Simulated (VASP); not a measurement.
Runs of VASP 6.6.1 on BaTe. The structure is that of space group Fm-3m (No. 225), or close to it. The cells are those of the table. 

```csv
task,spin,cell,k mesh,cutoff (eV),smearing,pressure (GPa),moment (μB)
single point,"non-collinear, zero start, SOC","a = 4.821 Å, angles 60.0, 60.0, 90.0°, 2 atoms",6 × 6 × 6,520,gaussian 0.01 eV,2.4,0.00
single point,"non-collinear, zero start, SOC","a = 4.909 Å, angles 60.0, 60.0, 90.0°, 2 atoms",6 × 6 × 6,520,gaussian 0.01 eV,(a),0.00
relaxation of cell and atoms,off,"relaxed from a = 4.822 Å, angles 60.0, 60.0, 90.0°, 2 atoms",10 × 10 × 10,600,fermi-dirac 0.1 eV,0.0,-
single point,"non-collinear, zero start, SOC","a = 5.028 Å, angles 60.0, 60.0, 90.0°, 2 atoms",6 × 6 × 6,520,gaussian 0.01 eV,-1.7,0.00
```

Alike in all rows: level PBEsol; potentials or basis VASP PAW PBE potentials, release 64 (Ba_sv, Te).

**Question.** Estimate the missing entries.

**Answer.** (a) 0.4.

Caveats: the PAW data sets were made with another functional, which shifts forces and pressure a little.

Wall times with 2 atoms in the input: PBEsol cell relaxation, 2.1 min; PBEsol single point with spin-orbit coupling (3 runs), 69 s to 2.2 min each. They ran on one MPI rank of Intel Xeon Platinum 8559C (Emerald Rapids). This isn't a like-for-like benchmark. The hosts were shared with other jobs.
